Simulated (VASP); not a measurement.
Input of a VASP 6.6.1 run:

The input INCAR:

```
SYSTEM = Sr
PREC = Accurate
ENCUT = 500
EDIFF = 1E-6
ISMEAR = 0
SIGMA = 0.15
LREAL = .False.
LASPH = .True.
NELM = 120
ALGO = Normal
ISIF = 2
LWAVE = .False.
LCHARG = .True.
GGA = PS
LELF = .True.
LVHAR = .True.
NBANDS = 11
GGA_COMPAT = .False.
```

KPOINTS

```
Automatic mesh
0
Gamma
  14 14 14
  0 0 0
```

POSCAR

```
Sr
1.0
   -2.4250000000      2.4250000000      2.2310000000
    2.4250000000     -2.4250000000      2.2310000000
    2.4250000000      2.4250000000     -2.2310000000
Sr
1
Direct
    0.0000000000      0.0000000000      0.0000000000
```

Potentials or basis: VASP PAW PBE potentials, release 64 (Sr_sv).

Command:

```bash
$ cat potpaw_PBE.64/Sr_sv/POTCAR > POTCAR
$ mpirun -np 1 vasp_std > vasp.out
```

Question: What does it give for the pressure?

Answer: -0.3 GPa.

Question: Predict the band gap on the k mesh.

Answer: Zero (bands 5 and 6 overlap by 0.35 eV).

Stress tensor (GPa, compression positive):
```
-0.41  0.00  0.00
 0.00 -0.41  0.00
 0.00  0.00  0.04
```

Caveat: the cell differs from its parent crystal (strain +0.000 along x and y, -0.080 along z); the PAW data sets were made with another functional, which shifts forces and pressure a little.

The PBEsol single point behind this took 68 s (wall time) on one MPI rank of Intel Xeon 8481C. The host was shared with other jobs.
